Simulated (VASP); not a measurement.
# Al7N: single point with PBE

Al7N:

```
Al N
1.0
     6.38469    0.00000    0.00000
     0.00000    6.38469    0.00000
     0.00000    0.00000    5.05433
Al N
7 1
Direct
  0.00000 0.00000 0.00000
  0.78484 0.78484 0.50000
  0.21516 0.21516 0.50000
  0.78484 0.21516 0.50000
  0.21516 0.78484 0.50000
  0.50000 0.50000 0.50000
  0.50000 0.50000 0.00000
  0.00000 0.00000 0.50000
```

The cell was generated, and may not be a known phase.

* Program: VASP 6.6.1
* Task: single point
* Functional: PBE
* Potentials or basis: VASP PAW PBE potentials, release 64 (Al, N)
* Cutoff: 600 eV
* k mesh: 4 × 4 × 3
* Occupations: gaussian, width 0.2 eV
* Spin: no spin polarisation
* Dipole correction: no
* Further INCAR settings: ALGO = Normal; EDIFF = 1e-06; NBANDS = 23

```yaml
Pressure: -0.5 GPa
Largest_force: 0.005 eV/Å
Band_gap_on_the_k_mesh: zero (bands 13 and 14 overlap by 1.51 eV)
```

Forces on the atoms (eV/Å):
```
Al   0.000  0.000  0.000
Al   0.004  0.004  0.000
Al  -0.004 -0.004  0.000
Al   0.004 -0.004  0.000
Al  -0.004  0.004  0.000
Al   0.000  0.000  0.000
Al   0.000  0.000  0.000
N    0.000  0.000  0.000
```

Stress tensor (GPa, compression positive):
```
-0.51  0.00  0.00
 0.00 -0.51  0.00
 0.00  0.00 -0.61
```

Levels at points of the mesh, in eV from the Fermi level:
| k point | band 9 | band 10 | band 11 | band 12 | band 13 | band 14 | band 15 | band 16 | band 17 | band 18 |
| --- | --- | --- | --- | --- | --- | --- | --- | --- | --- | --- |
| (0.00, 0.00, 0.00) | -2.30 | -2.04 | -2.02 | -1.14 | 0.10 | 0.93 | 0.93 | 1.36 | 1.36 | 2.61 |
| (0.50, 0.00, 0.00) | -2.10 | -1.70 | -0.93 | -0.74 | -0.26 | 1.09 | 1.39 | 1.66 | 1.88 | 2.00 |
| (0.50, 0.50, 0.00) | -1.98 | -1.64 | -1.25 | 0.49 | 0.85 | 0.85 | 1.02 | 1.06 | 1.06 | 1.76 |

Wall time 60 s on 1 thread of Intel Xeon 8481C, with other jobs on the host, peak memory 0.34 GiB.

Caveat: the k points lie up to 0.41 Å⁻¹ apart, too coarse for converged energies and pressures of a metal.
